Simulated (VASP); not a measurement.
# Al18HCl in VASP: a series of runs

Al18HCl is run at these levels: PBE+D3(BJ); tasks: single point.

All numbers are computed with VASP 6.6.1; they aren't measurements. Logs are shortened: lines on timing, memory, paths and dates and some standing lists are left out, and cuts for length are marked.

## 1. The cell of the first run

The cell holds a slab with vacuum, 20 atoms: a = 5.728 Å, b = 8.591 Å, c = 15.677 Å, α = 90.00°, β = 90.00°, γ = 60.00°.

## 2. Single point, PBE+D3(BJ)

INCAR reads:

```
SYSTEM = Al18HCl
PREC     = Accurate       ! precision mode
ENCUT    = 400            ! plane-wave cutoff, eV
EDIFF    = 1E-6           ! SCF threshold, eV
ISMEAR   = 0              ! smearing method
SIGMA    = 0.15           ! smearing width, eV
LREAL    = .FALSE.        ! projectors in reciprocal space
LASPH    = .TRUE.         ! aspherical terms in the spheres
NELM     = 120            ! most SCF steps
ALGO     = Normal         ! electronic algorithm
ISIF     = 2              ! what is computed and relaxed
LWAVE    = .FALSE.        ! write WAVECAR
LCHARG   = .FALSE.        ! write CHGCAR
GGA      = PE             ! functional
IVDW     = 12             ! dispersion correction
NBANDS   = 47             ! bands
GGA_COMPAT= .FALSE.      
NELMDL   = -8
```

KPOINTS reads:

```
regular mesh
0
G
  3 2 1
  0 0 0
```

POSCAR reads:

```
Al18HCl
1.0
    5.7275650000      0.0000000000      0.0000000000
    4.2956740000      7.4403250000      0.0000000000
    0.0000000000      0.0000000000     15.6765370000
Al Cl H
18 1 1
Direct
    0.1666665958      0.1111111410      0.0637895984
    0.6666666831      0.1111111410      0.0637895984
    0.1666667458      0.4444444295      0.0637895984
    0.6666666585      0.4444444295      0.0637895984
    0.1666666204      0.7777778524      0.0637895984
    0.6666665331      0.7777778524      0.0637895984
   -0.1713598345      0.2223058805      0.2123674380
    0.3320140068      0.2234155094      0.2167845488
   -0.1696484952      0.5570831919      0.2184888155
    0.3274207449      0.5583422767      0.2142526758
   -0.1782769448      0.8945603855      0.2162196919
    0.3289109658      0.8926503883      0.2144115119
   -0.0030278271     -0.0046704949      0.3640585928
    0.5028771444      0.0017323168      0.4062607067
    0.0133104250      0.3090245386      0.3621530061
    0.5131710281      0.3318744813      0.3631779774
   -0.0176654521      0.6706391186      0.3681978998
    0.4895498800      0.6688801900      0.3660076202
    0.4549613299      0.0533784479      0.5434236528
   -0.0216413076      0.4767619694      0.4301712170
```

Potentials or basis: VASP PAW PBE potentials, release 64 (Al, Cl, H).

Launch:

```sh
$ cat potpaw_PBE.64/Al/POTCAR potpaw_PBE.64/Cl/POTCAR potpaw_PBE.64/H/POTCAR > POTCAR
$ mpirun -np 1 vasp_std > vasp.out
```

OUTCAR:

```text
SYSTEM = Al18HCl
   PREC = Accurate
   ENCUT = 400
   EDIFF = 1E-6
   ISMEAR = 0
   LREAL = .FALSE.
   LASPH = .TRUE.
   NELM = 120
   ISIF = 2
   GGA = PE
   IVDW = 12
   NELMDL = -8
 IVDW          = 12

 ion  position               nearest neighbor table
   1  0.167  0.111  0.064-   2 2.86   4 2.86   6 2.86   5 2.86   3 2.86   2 2.86  12 2.87   7 2.87
                             8 2.91
   2  0.667  0.111  0.064-   7 2.84   1 2.86   4 2.86   3 2.86   5 2.86   6 2.86   1 2.86  11 2.88
                             8 2.92
   3  0.167  0.444  0.064-   4 2.86   2 2.86   1 2.86   5 2.86   4 2.86   6 2.86  10 2.88   8 2.91
                             9 2.94
   4  0.667  0.444  0.064-   7 2.86   3 2.86   2 2.86   1 2.86   6 2.86   5 2.86   3 2.86  10 2.90
                             9 2.93
   5  0.167  0.778  0.064-   6 2.86   2 2.86   1 2.86   3 2.86   4 2.86   6 2.86  10 2.87  12 2.89
                            11 2.94
   6  0.667  0.778  0.064-   5 2.86   1 2.86   2 2.86   4 2.86   5 2.86   3 2.86  12 2.90  11 2.90
                             9 2.93
   7  0.829  0.222  0.212-  15 2.82  16 2.84  11 2.84   8 2.84   2 2.84  12 2.85   4 2.86   1 2.87
                            10 2.88   9 2.88   8 2.89  13 2.92
   8  0.332  0.223  0.217-  15 2.78  11 2.82   7 2.84  12 2.85  16 2.86  10 2.86   9 2.87   7 2.89
                             3 2.91   1 2.91   2 2.92
   9  0.830  0.557  0.218-  17 2.84  10 2.85  18 2.86   8 2.87  11 2.88  10 2.88  12 2.88   7 2.88
                            15 2.91   6 2.93   4 2.93   3 2.94
  10  0.327  0.558  0.214-   9 2.85   8 2.86   5 2.87   3 2.88   9 2.88  12 2.88   7 2.88  16 2.88
                            18 2.88  11 2.89   4 2.90  17 2.96
  11  0.822  0.895  0.216-   8 2.82  13 2.83  12 2.83   7 2.84   9 2.88   2 2.88  10 2.89  12 2.90
                             6 2.90  17 2.91   5 2.94
  12  0.329  0.893  0.214-  11 2.83   7 2.85   8 2.85   1 2.87  13 2.87  10 2.88   9 2.88   5 2.89
                             6 2.90  11 2.90  18 2.90
  13  0.997  0.995  0.364-  15 2.74  18 2.81  11 2.83  17 2.83  16 2.83  12 2.87  14 2.88   7 2.92
                            14 3.00
  14  0.503  0.002  0.406-  19 2.18  15 2.81  17 2.86  13 2.88  16 2.94  18 2.97  13 3.00
  15  0.013  0.309  0.362-  20 1.72  13 2.74  16 2.77   8 2.78  14 2.81   7 2.82   9 2.91  16 2.97
                            17 3.02  18 3.05
  16  0.513  0.332  0.363-  15 2.77  18 2.83  13 2.83   7 2.84   8 2.86  10 2.88  14 2.94  15 2.97
                            17 2.98
  17  0.982  0.671  0.368-  20 1.94  18 2.83  13 2.83   9 2.84  14 2.86  18 2.90  11 2.91  10 2.96
                            16 2.98  15 3.02
  18  0.490  0.669  0.366-  13 2.81  17 2.83  16 2.83   9 2.86  10 2.88  17 2.90  12 2.90  14 2.97
                            15 3.05
  19  0.455  0.053  0.543-  14 2.18
  20  0.978  0.477  0.430-  15 1.72  17 1.94

  LATTYP: Found a simple monoclinic cell.
 ALAT       =     5.7275650000
 B/A-ratio  =     2.7370334514
 C/A-ratio  =     1.3228756151
 COS(beta)  =    -0.1889822093

  Lattice vectors:

 A1 = (   5.7275650000,   0.0000000000,   0.0000000000)
 A2 = (   0.0000000000,   0.0000000000, -15.6765370000)
 A3 = (  -1.4318910000,   7.4403250000,   0.0000000000)

Analysis of symmetry for initial positions (statically):
=====================================================================
 Subroutine PRICEL returns:
 Original cell was already a primitive cell.

 Routine SETGRP: Setting up the symmetry group for a
 simple monoclinic supercell.

 Subroutine GETGRP returns: Found  1 space group operations
 (whereof  1 operations were pure point group operations)
 out of a pool of  4 trial point group operations.

The static configuration has the point symmetry C_1 .

Analysis of symmetry for dynamics (positions and initial velocities):
=====================================================================
 Subroutine PRICEL returns:
 Original cell was already a primitive cell.

 Routine SETGRP: Setting up the symmetry group for a
 simple monoclinic supercell.

 Subroutine GETGRP returns: Found  1 space group operations
 (whereof  1 operations were pure point group operations)
 out of a pool of  4 trial point group operations.

The dynamic configuration has the point symmetry C_1 .

 Subroutine INISYM returns: Found  1 space group operations
 (whereof  1 operations are pure point group operations),
 and found     1 'primitive' translations

[... 88 lines left out ...]
|                                                                             |
|     Your reciprocal lattice and k-lattice belong to different lattice       |
|     classes:                                                                |
|                                                                             |
|        The reciprocal lattice is simple monoclinic,                         |
|        whereas your k-lattice is hexagonal.                                 |
|                                                                             |
|     Results are often still useful ...                                      |
|                                                                             |
 -----------------------------------------------------------------------------

 Subroutine IBZKPT returns following result:
 ===========================================

 Found      4 irreducible k-points:

 Following reciprocal coordinates:
            Coordinates               Weight
  0.000000  0.000000  0.000000      1.000000
  0.333333  0.000000  0.000000      2.000000
  0.000000  0.500000  0.000000      1.000000
  0.333333  0.500000  0.000000      2.000000
   k-points           NKPTS =      4   k-points in BZ     NKDIM =      4   number of bands    NBANDS=     47
   number of dos      NEDOS =    301   number of ions     NIONS =     20
   total plane-waves  NPLWV = 241920
   dimension x,y,z NGX =    40 NGY =   56 NGZ =  108
   dimension x,y,z NGXF=    80 NGYF=  112 NGZF=  216
   ions per type =              18   1   1
   NGX,Y,Z   is equivalent  to a cutoff of  11.61, 10.84, 11.45 a.u.
   NGXF,Y,Z  is equivalent  to a cutoff of  23.22, 21.67, 22.91 a.u.
 SYSTEM =  Al18HCl
   PREC   = accura    normal or accurate (medium, high low for compatibility)
   ISTART =      0    job   : 0-new  1-cont  2-samecut
   ICHARG =      2    charge: 1-file 2-atom 10-const
   ISPIN  =      1    spin polarized calculation?
   LNONCOLLINEAR =      F non collinear calculations
   LSORBIT =      F    spin-orbit coupling
   LASPH  =      T    aspherical Exc in radial PAW
   ENCUT  =  400.0 eV  29.40 Ry    5.42 a.u.   9.34 14.01 25.56*2*pi/ulx,y,z
   NELM   =    120;   NELMIN=  2; NELMDL= -8     # of ELM steps
   EDIFF  = 0.1E-05   stopping-criterion for ELM
   LREAL  =      F    real-space projection
   EDIFFG = 0.1E-04   stopping-criterion for IOM
   NSW    =      0    number of steps for IOM
   IBRION =     -1    ionic relax: 0-MD 1-quasi-New 2-CG
   NFREE  =      0    steps in history (QN), initial steepest desc. (CG)
   ISIF   =      2    stress and relaxation
   ISYM   =      2    0-nonsym 1-usesym 2-fastsym
   POTIM  = 0.5000    time-step for ionic-motion
   TEBEG  =    0.0;   TEEND  =   0.0 temperature during run
   PSTRESS=    0.0 pullay stress
   NELECT =      62.0000    total number of electrons
   NUPDOWN=      -1.0000    fix difference up-down
   EMIN   =  10.00;   EMAX   =-10.00  energy-range for DOS
   EFERMI =   0.00;   METHOD = LEGACY
   ISMEAR =     0;   SIGMA  =   0.15  broadening in eV -4-tet -1-fermi 0-gaus
   EFERMI_NEDOS =   21; number of points for ismear=-14 and -15
   IALGO  =     38    algorithm
   IMIX   =      4    mixing-type and parameters
     AMIX     =   0.40;   BMIX     =  1.00
     AMIX_MAG =   1.60;   BMIX_MAG =  1.00
  volume/ion in A,a.u.               =      33.40       225.41
  Fermi-wavevector in a.u.,A,eV,Ry     =   0.741199  1.400663  7.474710  0.549376
  Thomas-Fermi vector in A             =   1.835783
   LORBIT       =      0    0 simple, 1 ext, 2 COOP (PROOUT), +10 PAW based schemes
   GGA     = PE    functional components
   LHFCALC =     F    Hartree Fock is set to
   AEXX    =    0.0000 exact exchange contribution
   IVDW    =    12    specifies the selected vdW correction
   LEPSILON=     F    determine dielectric tensor
   LRPA    =     F    only Hartree local field effects (RPA)
 non-spin polarized calculation
 Gauss-broadening in eV      SIGMA  =   0.15
  energy-cutoff  :      400.00
  volume of cell :      668.05
 maximum number of plane-waves:     12139
 NGX is ok and might be reduce to    40

 number of electron      62.0000000 magnetization

 Free energy of the ion-electron system (eV)
  ---------------------------------------------------
  ext. energy  EPLUGINS =         0.00000000
  ---------------------------------------------------
  free energy    TOTEN  =       -70.22206511 eV

  energy without entropy =      -70.05945094  energy(sigma->0) =      -70.14075802

 E-fermi :   1.2074     XC(G=0):  -6.0676

 val. band max:        1.1681229865   @ k =   0.0000   0.0000   0.0000
 cond. band min:       1.2434099363   @ k =   0.3333   0.5000   0.0000
 fundamental gap:      0.0752869498
 Fermi energy:         1.2073685808

 k-point     1 :       0.0000    0.0000    0.0000
  band No.  band energies     occupation
      1     -13.7130      2.00000
      2      -9.0043      2.00000
      3      -7.4484      2.00000
      4      -6.3910      2.00000
      5      -6.3303      2.00000
      6      -5.3696      2.00000
[... 173 lines left out ...]
     42       3.7275      0.00000
     43       3.8357      0.00000
 [bands above 43 left out]

------------------------ aborting loop because EDIFF is reached ----------------------------------------

 Edisp (eV)   -4.28934

 E8    (eV) :    -1.9635

  FORCE on cell =-STRESS in cart. coord.  units (eV):
  Direction    XX          YY          ZZ          XY          YZ          ZX
  --------------------------------------------------------------------------------------
  -------------------------------------------------------------------------------------
  Total     -13.46326   -13.79027    -1.88756    -0.15543    -0.39551     0.57902
  in kB     -32.28856   -33.07282    -4.52689    -0.37277    -0.94853     1.38865
  external pressure =      -23.30 kB  Pullay stress =        0.00 kB

 VOLUME and BASIS-vectors are now :
 -----------------------------------------------------------------------------
  energy-cutoff  :      400.00
  volume of cell :      668.05
      direct lattice vectors                 reciprocal lattice vectors
     5.727565000  0.000000000  0.000000000     0.174594265 -0.100802054  0.000000000
     4.295674000  7.440325000  0.000000000     0.000000000  0.134402731  0.000000000
     0.000000000  0.000000000 15.676537000     0.000000000  0.000000000  0.063789598

 POSITION                                       TOTAL-FORCE (eV/Angst)
 -----------------------------------------------------------------------------------
      1.43189      0.82670      1.00000         0.000973     -0.024926     -0.043293
      4.29567      0.82670      1.00000        -0.032737     -0.014549     -0.107614
      2.86378      3.30681      1.00000        -0.003373      0.018233      0.185189
      5.72757      3.30681      1.00000         0.038517      0.060774      0.081822
      4.29567      5.78692      1.00000         0.052039      0.053244      0.060904
      7.15946      5.78692      1.00000        -0.053158     -0.074864      0.017555
[... 12 lines left out ...]
      2.83512      0.39715      8.51900         0.006395     -0.129401     -0.074832
      7.65163      3.54726      6.74359         0.236496      0.138130     -0.162609
 -----------------------------------------------------------------------------------
    total drift:                               -0.000079     -0.000131     -0.000165

  FREE ENERGIE OF THE ION-ELECTRON SYSTEM (eV)
  ---------------------------------------------------
  free  energy   TOTEN  =       -74.5114091470 eV

  energy  without entropy=      -74.3487949730  energy(sigma->0) =      -74.43010206
```

Wall time 3 min (1 thread of Intel Xeon 8481C, shared host); peak memory 0.53 GiB.

Results:

```
Free energy                : -74.5114 eV
Largest force              : 0.319 eV/Å
Band gap on the k mesh     : zero (bands 31 and 32 overlap by 0.12 eV)
Dispersion energy per atom : -0.214 eV
```

Forces on the atoms (eV/Å):
```
Al   0.001 -0.025 -0.043
Al  -0.033 -0.015 -0.108
Al  -0.003  0.018  0.185
Al   0.039  0.061  0.082
Al   0.052  0.053  0.061
Al  -0.053 -0.075  0.018
Al   0.005  0.000 -0.007
Al  -0.019  0.001  0.017
Al  -0.032  0.003  0.003
Al  -0.038  0.003  0.023
Al  -0.035  0.011  0.024
Al  -0.023  0.019  0.022
Al   0.001 -0.015  0.006
Al   0.007 -0.001 -0.070
Al  -0.002  0.015  0.009
Al   0.052 -0.049  0.009
Al  -0.059 -0.006  0.003
Al  -0.101 -0.008  0.002
Cl   0.006 -0.129 -0.075
H    0.236  0.138 -0.163
```

Levels at points of the mesh, in eV from the Fermi level:
```tsv
k point	band 29	band 30	band 31	band 32	band 33	band 34
(0.00, 0.00, 0.00)	-0.30	-0.13	-0.07	-0.04	0.22	0.32
(0.00, 0.50, 0.00)	-0.80	-0.32	-0.18	-0.08	-0.05	0.04
```

Caveat: the k points lie up to 0.42 Å⁻¹ apart; there is no dipole correction, which matters where the two faces differ.

## 3. Single point, PBE+D3(BJ)

INCAR reads:

```
SYSTEM = Al18HCl
PREC = Accurate
ENCUT = 400
EDIFF = 1E-6
ISMEAR = 0
SIGMA = 0.15
LREAL = .FALSE.
LASPH = .TRUE.
NELM = 120
ALGO = Normal
ISIF = 2
LWAVE = .FALSE.
LCHARG = .FALSE.
GGA = PE
IVDW = 12
NBANDS = 47
GGA_COMPAT = .FALSE.
NELMDL = -8
```

KPOINTS is that of step 2.

POSCAR reads:

```
Al18HCl
1.0
    5.7275650000      0.0000000000      0.0000000000
    4.2956740000      7.4403250000      0.0000000000
    0.0000000000      0.0000000000     15.6765370000
Al Cl H
18 1 1
Direct
    0.1666665958      0.1111111410      0.0637895984
    0.6666666831      0.1111111410      0.0637895984
    0.1666665712      0.4444444295      0.0637895984
    0.6666666585      0.4444444295      0.0637895984
    0.1666666204      0.7777778524      0.0637895984
    0.6666665331      0.7777778524      0.0637895984
   -0.1682506490      0.2227097607      0.2156334017
    0.3339225337      0.2211832144      0.2134619400
   -0.1684537982      0.5575632785      0.2133945144
    0.3321087065      0.5581761549      0.2144280972
   -0.1749845923      0.8912786740      0.2172750270
    0.3339632508      0.8909739830      0.2163722766
   -0.0187418703      0.0032098060      0.3659823595
    0.5130403329     -0.0142435982      0.4126759628
    0.0295481446      0.3002469650      0.3669879387
    0.4945028686      0.3354983821      0.3690604628
    0.0026258927      0.6774643581      0.3686186560
    0.4916121483      0.6708987847      0.3704795262
    0.4934403395     -0.0001339995      0.5510255868
   -0.1421871734      0.5374684574      0.3353259078
```

Potentials or basis: VASP PAW PBE potentials, release 64 (Al, Cl, H).

Launch:

```sh
$ cat potpaw_PBE.64/Al/POTCAR potpaw_PBE.64/Cl/POTCAR potpaw_PBE.64/H/POTCAR > POTCAR
$ mpirun -np 1 vasp_std > vasp.out
```

Wall time 2.8 min (1 thread of Intel Xeon 8481C, shared host); peak memory 0.54 GiB.

It converged, with:

* Free energy: -74.2226 eV
* Largest force: 0.184 eV/Å
* Band gap on the k mesh: zero (bands 31 and 32 overlap by 0.19 eV)
* Dispersion energy per atom: -0.214 eV

Forces on the atoms (eV/Å):
```
Al  -0.012 -0.017 -0.033
Al   0.012  0.074  0.006
Al   0.095 -0.097 -0.020
Al  -0.123  0.061 -0.009
Al   0.143 -0.017  0.114
Al  -0.120  0.005 -0.021
Al   0.004 -0.003 -0.002
Al  -0.003  0.002  0.002
Al   0.001  0.001  0.000
Al  -0.001  0.000  0.001
Al   0.004  0.000 -0.003
Al  -0.007  0.004 -0.002
Al   0.010  0.000 -0.010
Al  -0.011 -0.004  0.017
Al   0.012 -0.010 -0.003
Al   0.001  0.004 -0.004
Al  -0.005 -0.010 -0.006
Al   0.004  0.009 -0.006
Cl   0.002  0.003 -0.026
H   -0.008 -0.004  0.005
```

Levels at points of the mesh, in eV from the Fermi level:
| k point | band 28 | band 29 | band 30 | band 31 | band 32 | band 33 | band 34 | band 35 |
| --- | --- | --- | --- | --- | --- | --- | --- | --- |
| (0.00, 0.00, 0.00) | -0.38 | -0.28 | -0.21 | -0.08 | -0.04 | 0.26 | 0.37 | 0.68 |
| (0.00, 0.50, 0.00) | -1.26 | -0.44 | -0.28 | -0.23 | -0.13 | -0.09 | 0.02 | 1.07 |

Caveat: the k points lie up to 0.42 Å⁻¹ apart; there is no dipole correction, which matters where the two faces differ.

(Continued in part 2 of 2.)

The gap in the log of VASP goes by the Fermi energy; the results here count the filled bands.